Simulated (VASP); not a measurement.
# CdSe (P6_3mc) in VASP: single point with PBEsol

Aim: the single point of CdSe with PBEsol.

Everything below comes from runs of VASP 6.6.1. Logs are shortened: lines on timing, memory, paths and dates and some standing lists are left out, and cuts for length are marked.

## (1) The cell of the first run

It takes space group P6_3mc (No. 186, hexagonal). Conventional cell: a = 4.300 Å, b = 4.300 Å, c = 7.020 Å, α = 90.00°, β = 90.00°, γ = 120.00°. Cd (site symmetry 3m) has 4 Se at 2.61 to 2.70 Å within 3.4 Å. Within 3.4 Å of Se (site symmetry 3m) lie 4 Cd at 2.61 to 2.70 Å.

## (2) Single point, PBEsol, non-collinear spin, zero start, spin-orbit coupling

INCAR reads:

```
ALGO = Normal
EDIFF = 1E-6
ENCUT = 520
GGA = PS
GGA_COMPAT = False
ISIF = 2
ISMEAR = 0
LASPH = True
LCHARG = True
LNONCOLLINEAR = True
LORBIT = 11
LORBMOM = True
LREAL = False
LSORBIT = True
LVHAR = True
LWAVE = False
MAGMOM = 0 0 0 0 0 0 0 0 0 0 0 0
NBANDS = 50
NELM = 150
PREC = Accurate
SIGMA = 0.01
```

KPOINTS reads:

```
k-points
0
Gamma
  6 6 4
```

POSCAR reads:

```
CdSe
1.0
    4.3000000000      0.0000000000      0.0000000000
   -2.1500000000      3.7239100000      0.0000000000
    0.0000000000      0.0000000000      7.0200000000
Cd Se
2 2
Direct
    0.3333333333      0.6666666667      0.0000000000
    0.6666666667      0.3333333333      0.5000000000
    0.3333333333      0.6666666667      0.3850000000
    0.6666666667      0.3333333333      0.8850000000
```

Potentials or basis: VASP PAW PBE potentials, release 64 (Cd, Se).

On the command line:

```
$ cat potpaw_PBE.64/Cd/POTCAR potpaw_PBE.64/Se/POTCAR > POTCAR
$ mpirun -np 1 vasp_ncl > vasp.out
```

OUTCAR:

```text
EDIFF = 1E-6
   ENCUT = 520
   GGA = PS
   ISIF = 2
   ISMEAR = 0
   LASPH = True
   LNONCOLLINEAR = True
   LORBIT = 11
   LREAL = False
   LSORBIT = True
   NELM = 150
   PREC = Accurate

 ion  position               nearest neighbor table
   1  0.333  0.667  0.000-   4 2.61   4 2.61   4 2.61   3 2.70
   2  0.667  0.333  0.500-   3 2.61   3 2.61   3 2.61   4 2.70
   3  0.333  0.667  0.385-   2 2.61   2 2.61   2 2.61   1 2.70
   4  0.667  0.333  0.885-   1 2.61   1 2.61   1 2.61   2 2.70

  LATTYP: Found a hexagonal cell.
 ALAT       =     4.3000000000
 C/A-ratio  =     1.6325581395

  Lattice vectors:

 A1 = (   4.3000000000,   0.0000000000,   0.0000000000)
 A2 = (  -2.1500000000,   3.7239100000,   0.0000000000)
 A3 = (   0.0000000000,   0.0000000000,   7.0200000000)

Analysis of symmetry for initial positions (statically):
=====================================================================
 Subroutine PRICEL returns:
 Original cell was already a primitive cell.

 Routine SETGRP: Setting up the symmetry group for a
 hexagonal supercell.

 Subroutine GETGRP returns: Found 12 space group operations
 (whereof  6 operations were pure point group operations)
 out of a pool of 24 trial point group operations.

The static configuration has the point symmetry C_3v.
 The point group associated with its full space group is C_6v.

Analysis of symmetry for dynamics (positions and initial velocities):
=====================================================================
 Subroutine PRICEL returns:
 Original cell was already a primitive cell.

 Routine SETGRP: Setting up the symmetry group for a
 hexagonal supercell.

 Subroutine GETGRP returns: Found 12 space group operations
 (whereof  6 operations were pure point group operations)
 out of a pool of 24 trial point group operations.

The dynamic configuration has the point symmetry C_3v.
 The point group associated with its full space group is C_6v.

Analysis of structural, dynamic, and magnetic symmetry:
=====================================================================
 Subroutine PRICEL returns:
 Original cell was already a primitive cell.

 Routine SETGRP: Setting up the symmetry group for a
 hexagonal supercell.

 Subroutine GETGRP returns: Found 12 space group operations
 (whereof  6 operations were pure point group operations)
 out of a pool of 24 trial point group operations.

The overall configuration has the point symmetry C_3v.
 The point group associated with its full space group is C_6v.

 Subroutine INISYM returns: Found 12 space group operations
 (whereof  6 operations are pure point group operations),
 and found     1 'primitive' translations

----------------------------------------------------------------------------------------

                                     Primitive cell

  volume of cell :     112.4099

  direct lattice vectors                    reciprocal lattice vectors
     4.300000000  0.000000000  0.000000000     0.232558140  0.134267477  0.000000000
    -2.150000000  3.723910000  0.000000000     0.000000000  0.268534954  0.000000000
     0.000000000  0.000000000  7.020000000     0.000000000  0.000000000  0.142450142

  length of vectors
     4.300000000  4.300000661  7.020000000     0.268534995  0.268534954  0.142450142

  position of ions in fractional coordinates (direct lattice)
     0.333333333  0.666666667  0.000000000
     0.666666667  0.333333333  0.500000000
     0.333333333  0.666666667  0.385000000
     0.666666667  0.333333333  0.885000000

  ion indices of the primitive-cell ions
   primitive index   ion index
                 1           1
                 2           2
                 3           3
                 4           4

----------------------------------------------------------------------------------------

 KPOINTS: k-points

Automatic generation of k-mesh.
 Grid dimensions read from file:
 generate k-points for:    6    6    4

 Generating k-lattice:

  Cartesian coordinates                     Fractional coordinates (reciprocal lattice)
     0.038759690  0.022377913  0.000000000     0.166666667  0.000000000  0.000000000
     0.000000000  0.044755826  0.000000000     0.000000000  0.166666667  0.000000000
     0.000000000  0.000000000  0.035612536     0.000000000  0.000000000  0.250000000

  Length of vectors
     0.044755833  0.044755826  0.035612536

  Shift w.r.t. Gamma in fractional coordinates (k-lattice)
     0.000000000  0.000000000  0.000000000

 Subroutine IBZKPT returns following result:
[... 62 lines left out ...]
   EMIN   =  10.00;   EMAX   =-10.00  energy-range for DOS
   EFERMI =   0.00;   METHOD = LEGACY
   ISMEAR =     0;   SIGMA  =   0.01  broadening in eV -4-tet -1-fermi 0-gaus
   EFERMI_NEDOS =   21; number of points for ismear=-14 and -15
   IALGO  =     38    algorithm
   IMIX   =      4    mixing-type and parameters
     AMIX     =   0.40;   BMIX     =  1.00
     AMIX_MAG =   1.60;   BMIX_MAG =  1.00
  volume/ion in A,a.u.               =      28.10       189.64
  Fermi-wavevector in a.u.,A,eV,Ry     =   1.120059  2.116604 17.068935  1.254531
  Thomas-Fermi vector in A             =   2.256702
   LORBIT       =     11    0 simple, 1 ext, 2 COOP (PROOUT), +10 PAW based schemes
   GGA     = PS    functional components
   LHFCALC =     F    Hartree Fock is set to
   AEXX    =    0.0000 exact exchange contribution
   IVDW    =     0    specifies the selected vdW correction
   LEPSILON=     F    determine dielectric tensor
   LRPA    =     F    only Hartree local field effects (RPA)
 Gauss-broadening in eV      SIGMA  =   0.01
  energy-cutoff  :      520.00
  volume of cell :      112.41
 maximum number of plane-waves:      6084
   NGX = 15   NGY = 15   NGZ = 27

 number of electron      35.9999998 magnetization       0.0000000      0.0000000      0.0000000

 number of electron      35.9999998 magnetization      -0.0000000     -0.0000000     -0.0000000

 number of electron      35.9999998 magnetization      -0.0000000      0.0000000     -0.0000000

 number of electron      35.9999998 magnetization      -0.0000000      0.0000000      0.0000000

 Free energy of the ion-electron system (eV)
  ---------------------------------------------------
  ext. energy  EPLUGINS =         0.00000000
  ---------------------------------------------------
  free energy    TOTEN  =       -12.42546669 eV

  energy without entropy =      -12.42546669  energy(sigma->0) =      -12.42546669

 E-fermi :   0.9734     XC(G=0):  -9.0933

 val. band max:        0.9244652348   @ k =   0.0000   0.0000   0.0000
 cond. band min:       1.3876230122   @ k =   0.0000   0.0000   0.0000
 fundamental gap:      0.4631577774
 Fermi energy:         0.9733590549

 k-point     1 :       0.0000    0.0000    0.0000
  band No.  band energies     occupation
      1     -11.8158      1.00000
      2     -11.8158      1.00000
      3     -11.4431      1.00000
      4     -11.4431      1.00000
      5      -7.4113      1.00000
      6      -7.4113      1.00000
[... 1213 lines left out ...]
     47       7.9048      0.00000
     48       7.9048      0.00000

 [... further k-points ...]

 [bands above 48 left out]

------------------------ aborting loop because EDIFF is reached ----------------------------------------

  FORCE on cell =-STRESS in cart. coord.  units (eV):
  Direction    XX          YY          ZZ          XY          YZ          ZX
  --------------------------------------------------------------------------------------
  -------------------------------------------------------------------------------------
  Total        0.7910052      0.7910055     -0.5517267      0.0000000      0.0000000      0.0000000
  in kB       11.2741857     11.2741903     -7.8637529      0.0000000      0.0000000      0.0000000
  external PRESSURE =       4.8948744 kB  Pullay stress =       0.0000000 kB

 VOLUME and BASIS-vectors are now :
 -----------------------------------------------------------------------------
  energy-cutoff  :      520.00
  volume of cell :      112.41
      direct lattice vectors                 reciprocal lattice vectors
     4.300000000  0.000000000  0.000000000     0.232558140  0.134267477  0.000000000
    -2.150000000  3.723910000  0.000000000     0.000000000  0.268534954  0.000000000
     0.000000000  0.000000000  7.020000000     0.000000000  0.000000000  0.142450142

 POSITION                                       TOTAL-FORCE (eV/Angst)
 -----------------------------------------------------------------------------------
     -0.00000      2.48261      0.00000         0.000000      0.000000      0.275277
      2.15000      1.24130      3.51000        -0.000000     -0.000000      0.275277
     -0.00000      2.48261      2.70270         0.000000      0.000000     -0.275277
      2.15000      1.24130      6.21270        -0.000000     -0.000000     -0.275277
 -----------------------------------------------------------------------------------
    total drift:                               -0.000000      0.000000      0.000130

  FREE ENERGIE OF THE ION-ELECTRON SYSTEM (eV)
  ---------------------------------------------------
  free  energy   TOTEN  =       -12.4254666933 eV

  energy  without entropy=      -12.4254666933  energy(sigma->0) =      -12.42546669

 orbital moment (x)

 # of ion     p       d       tot
 ----------------------------------------
  1        -0.000   0.000   0.000
  2        -0.000  -0.000  -0.000
  3        -0.000   0.000   0.000
  4        -0.000  -0.000  -0.000
 ----------------------------------------
           -0.000   0.000   0.000

 orbital moment (y)

 # of ion     p       d       tot
 ----------------------------------------
  1         0.000  -0.000  -0.000
  2        -0.000  -0.000  -0.000
  3         0.000   0.000   0.000
  4        -0.000   0.000  -0.000
 ----------------------------------------
           -0.000  -0.000  -0.000

 orbital moment (z)

 # of ion     p       d       tot
 ----------------------------------------
  1         0.000  -0.000  -0.000
  2         0.000  -0.000  -0.000
  3         0.000   0.000   0.000
  4         0.000  -0.000  -0.000
 ----------------------------------------
            0.000  -0.000  -0.000

 Spin-Orbit-Coupling matrix elements

 Ion:    1  E_soc:     -0.0587144
 l=   1
     0.0000000    -0.0027196    -0.0029009
    -0.0027196     0.0000000    -0.0027196
    -0.0029009    -0.0027196     0.0000000
 l=   2
     0.0000000    -0.0013974     0.0000000    -0.0013974    -0.0056369
    -0.0013974     0.0000000    -0.0042039    -0.0013826    -0.0013974
     0.0000000    -0.0042039     0.0000000    -0.0042039     0.0000000
    -0.0013974    -0.0013826    -0.0042039     0.0000000    -0.0013974
    -0.0056369    -0.0013974     0.0000000    -0.0013974     0.0000000
 l=   3
     0.0000000     0.0000000     0.0000000     0.0000000     0.0000000     0.0000000     0.0000000
     0.0000000     0.0000000     0.0000000     0.0000000     0.0000000     0.0000000     0.0000000
     0.0000000     0.0000000     0.0000000     0.0000000     0.0000000     0.0000000     0.0000000
     0.0000000     0.0000000     0.0000000     0.0000000     0.0000000     0.0000000     0.0000000
[... 49 lines left out ...]
 l=   2
     0.0000000    -0.0000010     0.0000000    -0.0000010    -0.0000081
    -0.0000010     0.0000000    -0.0000052    -0.0000001    -0.0000010
     0.0000000    -0.0000052     0.0000000    -0.0000052     0.0000000
    -0.0000010    -0.0000001    -0.0000052     0.0000000    -0.0000010
    -0.0000081    -0.0000010     0.0000000    -0.0000010     0.0000000
 l=   3
     0.0000000     0.0000000     0.0000000     0.0000000     0.0000000     0.0000000     0.0000000
     0.0000000     0.0000000     0.0000000     0.0000000     0.0000000     0.0000000     0.0000000
     0.0000000     0.0000000     0.0000000     0.0000000     0.0000000     0.0000000     0.0000000
     0.0000000     0.0000000     0.0000000     0.0000000     0.0000000     0.0000000     0.0000000
     0.0000000     0.0000000     0.0000000     0.0000000     0.0000000     0.0000000     0.0000000
     0.0000000     0.0000000     0.0000000     0.0000000     0.0000000     0.0000000     0.0000000
     0.0000000     0.0000000     0.0000000     0.0000000     0.0000000     0.0000000     0.0000000

 total charge

# of ion       s       p       d       tot
------------------------------------------
    1        0.448   0.319   9.551  10.318
    2        0.448   0.319   9.551  10.318
    3        1.445   2.381   0.023   3.848
    4        1.445   2.381   0.023   3.848
--------------------------------------------------
tot          3.786   5.400  19.147  28.333

 magnetization (x)

# of ion       s       p       d       tot
------------------------------------------
    1        0.000   0.000  -0.000   0.000
    2        0.000  -0.000   0.000   0.000
    3        0.000   0.000  -0.000   0.000
    4       -0.000   0.000   0.000   0.000
--------------------------------------------------
tot          0.000   0.000  -0.000   0.000

 magnetization (y)

# of ion       s       p       d       tot
------------------------------------------
    1        0.000   0.000   0.000   0.000
    2        0.000  -0.000   0.000  -0.000
    3        0.000   0.000   0.000   0.000
    4       -0.000   0.000   0.000   0.000
--------------------------------------------------
tot         -0.000   0.000   0.000   0.000

 magnetization (z)

# of ion       s       p       d       tot
------------------------------------------
    1       -0.000   0.000  -0.000  -0.000
    2        0.000   0.000  -0.000  -0.000
    3        0.000  -0.000   0.000  -0.000
    4        0.000  -0.000   0.000  -0.000
--------------------------------------------------
tot         -0.000  -0.000  -0.000  -0.000
```

It took 3.6 min on 1 thread of Intel Xeon Platinum 8488C (Sapphire Rapids), shared host; peak memory 0.56 GiB.

What came out:

```
Free energy                                           : -12.4255 eV
Pressure                                              : 0.5 GPa
Largest force                                         : 0.275 eV/Å
Net moment                                            : 0.00 μB per cell
Valence electrons inside the program's atomic spheres : Cd 10.32; Se 3.85
```

Forces in eV/Å, atoms in the order of the input:
```
Cd   0.000  0.000  0.275
Cd   0.000  0.000  0.275
Se   0.000  0.000 -0.275
Se   0.000  0.000 -0.275
```

Moments on the atoms (μB; x, y, z):
```
Cd  0.00 0.00 0.00
Cd  0.00 0.00 0.00
Se  0.00 0.00 0.00
Se  0.00 0.00 0.00
```

Caveat: the PAW data sets were made with another functional, which shifts forces and pressure a little.
